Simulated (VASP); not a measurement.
# GaN (R3m) in VASP: notebook, part 2 of 2

VASP 6.6.1. Earlier steps stand in the parts before.

### 3 Single point, PBE

Contents of INCAR:

```
SYSTEM = GaN
PREC = Accurate
ENCUT = 520
EDIFF = 1E-6
ISMEAR = 0
SIGMA = 0.05
LREAL = .FALSE.
LASPH = .TRUE.
NELM = 60
ALGO = Normal
ISIF = 2
LWAVE = .FALSE.
LCHARG = .TRUE.
GGA = PE
LELF = .TRUE.
LVHAR = .TRUE.
NBANDS = 16
```

Contents of KPOINTS:

```
Automatic mesh
0
G
  10 10 10
  0 0 0
```

Contents of POSCAR:

```
GaN
1.0
    0.0000000000      2.2535006075      2.2535006075
    2.2535006075      0.0000000000      2.2535006075
    2.2535006075      2.2535006075      0.0000000000
Ga N
1 1
Direct
   -0.0384302272     -0.0384302272     -0.0384302272
    0.7500000000      0.7500000000      0.7500000000
```

Potentials or basis: VASP PAW PBE potentials, release 64 (Ga_d, N).

Started as:

```bash
> cat potpaw_PBE.64/Ga_d/POTCAR potpaw_PBE.64/N/POTCAR > POTCAR
> mpirun -np 1 vasp_std > vasp.out
```

OUTCAR:

```text
SYSTEM = GaN
   PREC = Accurate
   ENCUT = 520
   EDIFF = 1E-6
   ISMEAR = 0
   LREAL = .FALSE.
   LASPH = .TRUE.
   NELM = 60
   ISIF = 2
   GGA = PE

 ion  position               nearest neighbor table
   1  0.962  0.962  0.962-   2 1.65   2 2.07   2 2.07   2 2.07
   2  0.750  0.750  0.750-   1 1.65   1 2.07   1 2.07   1 2.07

  LATTYP: Found a face centered cubic cell.
 ALAT       =     4.5070012150

  Lattice vectors:

 A1 = (   0.0000000000,   2.2535006075,   2.2535006075)
 A2 = (   2.2535006075,   0.0000000000,   2.2535006075)
 A3 = (   2.2535006075,   2.2535006075,   0.0000000000)

Analysis of symmetry for initial positions (statically):
=====================================================================
 Subroutine PRICEL returns:
 Original cell was already a primitive cell.

 Routine SETGRP: Setting up the symmetry group for a
 face centered cubic supercell.

 Subroutine GETGRP returns: Found  6 space group operations
 (whereof  6 operations were pure point group operations)
 out of a pool of 48 trial point group operations.

The static configuration has the point symmetry C_3v.

Analysis of symmetry for dynamics (positions and initial velocities):
[... 162 lines left out ...]
 cond. band min:       7.0185290891   @ k =   0.0000   0.0000   0.0000
 fundamental gap:      1.4619102252
 Fermi energy:         5.7522349939

 k-point     1 :       0.0000    0.0000    0.0000
  band No.  band energies     occupation
      1     -11.1346      2.00000
      2      -8.3048      2.00000
      3      -8.3048      2.00000
      4      -8.2401      2.00000
      5      -8.0546      2.00000
      6      -8.0546      2.00000
[... 433 lines left out ...]
      3      -8.1815      2.00000
      4      -8.0061      2.00000
      5      -7.9671      2.00000
      6      -6.5070      2.00000
[... 8 lines left out ...]
     15      23.6464      0.00000
     16      24.1934      0.00000

 [... further k-points ...]

------------------------ aborting loop because EDIFF is reached ----------------------------------------

  FORCE on cell =-STRESS in cart. coord.  units (eV):
  Direction    XX          YY          ZZ          XY          YZ          ZX
  --------------------------------------------------------------------------------------
  -------------------------------------------------------------------------------------
  Total        2.7752595      2.7752595      2.7752595      3.1843498      3.1843498      3.1843498
  in kB      194.2724197    194.2724197    194.2724197    222.9093677    222.9093677    222.9093677
  external PRESSURE =     194.2724197 kB  Pullay stress =       0.0000000 kB

 VOLUME and BASIS-vectors are now :
 -----------------------------------------------------------------------------
  energy-cutoff  :      520.00
  volume of cell :       22.89
      direct lattice vectors                 reciprocal lattice vectors
     0.000000000  2.253500607  2.253500607    -0.221877020  0.221877020  0.221877020
     2.253500607  0.000000000  2.253500607     0.221877020 -0.221877020  0.221877020
     2.253500607  2.253500607  0.000000000     0.221877020  0.221877020 -0.221877020

 POSITION                                       TOTAL-FORCE (eV/Angst)
 -----------------------------------------------------------------------------------
      4.33380      4.33380      4.33380         4.461402      4.461402      4.461402
      3.38025      3.38025      3.38025        -4.461402     -4.461402     -4.461402
 -----------------------------------------------------------------------------------
    total drift:                                0.000336      0.000336      0.000336

  FREE ENERGIE OF THE ION-ELECTRON SYSTEM (eV)
  ---------------------------------------------------
  free  energy   TOTEN  =       -11.2268128777 eV

  energy  without entropy=      -11.2268128777  energy(sigma->0) =      -11.22681288
```

stdout:

```text
POSCAR found type information on POSCAR GaN
 POSCAR found :  2 types and       2 ions
 scaLAPACK will be used
 LDA part: xc-table for (Slater+PW92), standard interpolation
 POSCAR, INCAR and KPOINTS ok, starting setup
 FFT: planning ... GRIDC
 FFT: planning ... GRID_SOFT
 FFT: planning ... GRID
 WAVECAR not read
 entering main loop
```

Run time: 49 s. Hardware: 1 thread of Intel Xeon 6975P-C, shared host; peak memory 0.17 GiB.

What came out:

| Item | Value |
| --- | --- |
| Free energy | -11.2268 eV |
| Pressure | 19.4 GPa |
| Largest force | 7.727 eV/Å |
| Band gap on the k mesh | 1.46 eV, direct |

Forces on the atoms (eV/Å):
```
Ga   4.461  4.461  4.461
N   -4.461 -4.461 -4.461
```

Levels at points of the mesh, in eV from the valence-band top:
```csv
k point,band 7,band 8,band 9,band 10,band 11,band 12
"(0.00, 0.00, 0.00)",-1.09,0.00,0.00,1.46,9.85,9.85
"(0.50, 0.00, 0.00)",-6.99,-1.86,-0.51,4.04,8.26,8.62
"(0.50, 0.50, 0.50)",-8.17,-1.31,-1.31,4.90,8.43,10.57
"(0.50, 0.50, 0.00)",-6.44,-2.86,-2.84,2.82,6.18,11.14
```

Caveat: the cell differs from its parent crystal (all Ga atoms moved +0.300 Å, as atom 1 towards its neighbour atom 2 (N) at 1.952 Å); forces of over 1 eV/Å act on the atoms, so gaps and moduli don't describe the material at rest.

### 4 Single point, PBE

Contents of INCAR:

```
SYSTEM = GaN
ALGO     = Normal         ! electronic algorithm
EDIFF    = 1E-7           ! SCF threshold, eV
ENCUT    = 520            ! plane-wave cutoff, eV
GGA      = PE             ! functional
ISIF     = 2              ! what is computed and relaxed
ISMEAR   = 0              ! smearing method
LASPH    = .TRUE.         ! aspherical terms in the spheres
LCHARG   = .FALSE.        ! write CHGCAR
LREAL    = .FALSE.        ! projectors in reciprocal space
LWAVE    = .FALSE.        ! write WAVECAR
NBANDS   = 16             ! bands
NELM     = 100            ! most SCF steps
PREC     = Accurate       ! precision mode
SIGMA    = 0.05           ! smearing width, eV
```

Contents of KPOINTS:

```
k-points
0
G
  10 10 10
  0 0 0
```

POSCAR, as its differences from that of step 3:

```diff
@@ -8,3 +8,3 @@
 Direct
-   -0.0384302272     -0.0384302272     -0.0384302272
+   -0.0336264488     -0.0336264488     -0.0336264488
     0.7500000000      0.7500000000      0.7500000000
```

Started as:

```bash
> cat potpaw_PBE.64/Ga_d/POTCAR potpaw_PBE.64/N/POTCAR > POTCAR
> mpirun -np 1 vasp_std > vasp.out
```

Wall time 49 s (1 thread of Intel Xeon 6975P-C, shared host); peak memory 0.17 GiB.

The run converged. Its results:

```yaml
Free_energy: -11.4861 eV
Pressure: 15.4 GPa
Largest_force: 6.145 eV/Å
Band_gap_on_the_k_mesh: 1.48 eV, direct
```

Forces in eV/Å, atoms in the order of the input:
```
Ga   3.548  3.548  3.548
N   -3.548 -3.548 -3.548
```

Stress tensor (GPa, compression positive):
```
15.37 17.63 17.63
17.63 15.37 17.63
17.63 17.63 15.37
```

Levels at points of the mesh, in eV from the valence-band top:
| k point | band 5 | band 6 | band 7 | band 8 | band 9 | band 10 | band 11 | band 12 | band 13 | band 14 |
| --- | --- | --- | --- | --- | --- | --- | --- | --- | --- | --- |
| (0.00, 0.00, 0.00) | -13.54 | -13.54 | -0.97 | 0.00 | 0.00 | 1.48 | 9.88 | 9.88 | 11.07 | 17.12 |
| (0.50, 0.00, 0.00) | -13.49 | -12.11 | -7.00 | -1.79 | -0.56 | 4.12 | 8.32 | 8.80 | 11.46 | 15.06 |
| (0.50, 0.50, 0.50) | -13.45 | -12.08 | -8.08 | -1.27 | -1.27 | 4.85 | 8.47 | 10.53 | 10.53 | 15.06 |
| (0.50, 0.50, 0.00) | -13.44 | -11.70 | -6.42 | -2.89 | -2.82 | 2.90 | 6.24 | 11.23 | 13.32 | 14.48 |

Caveat: the cell differs from its parent crystal (all Ga atoms moved +0.263 Å, as atom 1 towards its neighbour atom 2 (N) at 1.952 Å); forces of over 1 eV/Å act on the atoms, so gaps and moduli don't describe the material at rest.
